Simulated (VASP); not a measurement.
A run of VASP 6.6.1 is set up as follows.

Contents of INCAR:

```
SYSTEM = LuB2Rh3
  PREC = Accurate
  ENCUT = 520
  EDIFF = 1E-6
  ISMEAR = 0
  SIGMA = 0.05
  LREAL = .False.
  LASPH = .True.
  NELM = 120
  ALGO = Normal
  ISIF = 2
  LWAVE = .False.
  LCHARG = .False.
  GGA = PS
  NBANDS = 170
  GGA_COMPAT = .False.
```

The input KPOINTS:

```
Automatic mesh
0
Gamma
  1 1 1
  0 0 0
```

POSCAR

```
LuB2Rh3
1.0
    6.9097515609      0.0000000000      0.0000000000
    0.0000000000      6.9097515609      0.0000000000
    0.0000000000      0.0000000000      6.9097515609
B Lu Rh
8 4 12
Direct
    0.5655129036      0.8942267282      0.3389986091
    0.8319183600      0.4182842569      0.3536086491
    0.7920403656      0.9272721972      0.0243820532
    0.2459295237      0.6523875192      0.9745314911
    0.4470235998      0.2679794224      0.7161438957
    0.9508588967      0.1542076097      0.9948512244
    0.2885023606      0.8371571712      0.7787702892
    0.7796046277      0.3903230996      0.1005591947
    0.4272907460      0.2644288884      0.3145737854
    0.9717594859      0.2004042447      0.6396611700
    0.1108645381      0.8961862163      0.2650556301
    0.6641796222      0.6388814013      0.6750033341
    0.0069806978      0.7955641088      0.8617538767
    0.4610546774     -0.0084316937      0.6009309402
    0.6515157886      0.1821772492      0.9155640684
    0.2481598975      0.1406008176      0.9272586340
    0.0224128960      0.5810930655      0.4926414876
    0.3798029603      0.6614461312      0.3701073354
    0.7604106382      0.6861545411      0.2143869161
    0.4870202479      0.4888051249      0.0276362258
    0.2854114481      0.4954061038      0.7099096154
    1.0784662906      0.4223100599      0.1256093688
    0.4818693836      0.8662215422      1.0353298024
    0.7960328574      0.1170650554      0.2788066668
```

Potentials or basis: VASP PAW PBE potentials, release 64 (B, Lu, Rh_pv).

Command:

```bash
$ cat potpaw_PBE.64/B/POTCAR potpaw_PBE.64/Lu/POTCAR potpaw_PBE.64/Rh_pv/POTCAR > POTCAR
$ mpirun -np 1 vasp_gam > vasp.out
```

**Question.** Predict the pressure.

**Answer.** 0.2 GPa.

**Question.** What does it give for the largest force?

**Answer.** 0.064 eV/Å.

Forces on the atoms (eV/Å):
```
B   -0.006 -0.001 -0.014
B   -0.022 -0.007 -0.018
B    0.010  0.036 -0.024
B   -0.004 -0.001 -0.029
B    0.034 -0.041 -0.006
B    0.008  0.025  0.035
B   -0.013 -0.005  0.019
B   -0.013 -0.007  0.002
Lu  -0.008 -0.022  0.027
Lu   0.005 -0.026 -0.032
Lu  -0.011  0.017  0.027
Lu  -0.014  0.001  0.001
Rh   0.007 -0.034 -0.021
Rh   0.006  0.012  0.049
Rh  -0.039 -0.026  0.008
Rh   0.017 -0.017 -0.017
Rh   0.049  0.033  0.024
Rh   0.026 -0.023  0.028
Rh  -0.016 -0.028  0.004
Rh   0.010  0.048 -0.034
Rh  -0.027  0.033 -0.003
Rh   0.013  0.002 -0.007
Rh   0.014  0.025 -0.004
Rh  -0.025  0.005 -0.018
```

Caveat: the k points lie up to 0.91 Å⁻¹ apart, too coarse for converged energies, forces and pressures; the PAW data sets were made with another functional, which shifts forces and pressure a little.

Timing: the PBEsol single point behind this (24 atoms in its input) took 2.8 min of wall time on one MPI rank of Intel Xeon 8481C. The host was shared, so the time is rough.
